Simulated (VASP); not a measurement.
Write the native input for VASP 6.6.1 that does the following.

```
Task                   : single point
Functional             : LDA
Potentials or basis    : VASP PAW LDA potentials, release 64 (Li_sv)
Cutoff                 : 750 eV
k mesh                 : 4 × 4 × 3
Occupations            : methfessel-paxton, width 0.02 eV
Spin                   : no spin polarisation
Dipole correction      : no
Further INCAR settings : ALGO = Normal; EDIFF = 1e-06; NBANDS = 18
```

The structure of Li lies in POSCAR:

```
Li
1.0
    4.9488700000      0.0000000000      0.0000000000
   -2.4744300000      4.2858400000      0.0000000000
    0.0000000000      0.0000000000      5.7776800000
Li
6
Direct
    0.0000000000      0.0000000000      0.0000000000
    0.6666666667      0.3333333333      0.2500000000
    0.3333333333      0.6666666667      0.2500000000
    0.0000000000      0.0000000000      0.5000000000
    0.6666666667      0.3333333333      0.7500000000
    0.3333333333      0.6666666667      0.7500000000
```

This isn't the form of Li at room conditions, which is bcc.

The input as run:

INCAR

```
PREC = Accurate
ENCUT = 750
EDIFF = 1E-6
ISMEAR = 1
SIGMA = 0.02
LREAL = False
LASPH = True
NELM = 120
ALGO = Normal
ISIF = 2
LWAVE = False
LCHARG = False
NBANDS = 18
GGA_COMPAT = False
```

KPOINTS

```
Automatic mesh
0
Gamma
  4 4 3
```

Potentials or basis: VASP PAW LDA potentials, release 64 (Li_sv).

Command:

```bash
$ cat potpaw_LDA.64/Li_sv/POTCAR > POTCAR
$ mpirun -np 1 vasp_std > vasp.out
```

It gave:

| Item | Value |
| --- | --- |
| Pressure | -1.1 GPa |
| Band gap on the k mesh | zero (bands 9 and 10 overlap by 2.81 eV) |

Caveat: the k points lie up to 0.37 Å⁻¹ apart, too coarse for converged energies and pressures of a metal.

It took 34 s on 1 thread of Intel(R) Xeon(R) Processor (Emerald Rapids) (shared host), peak memory 0.24 GiB.
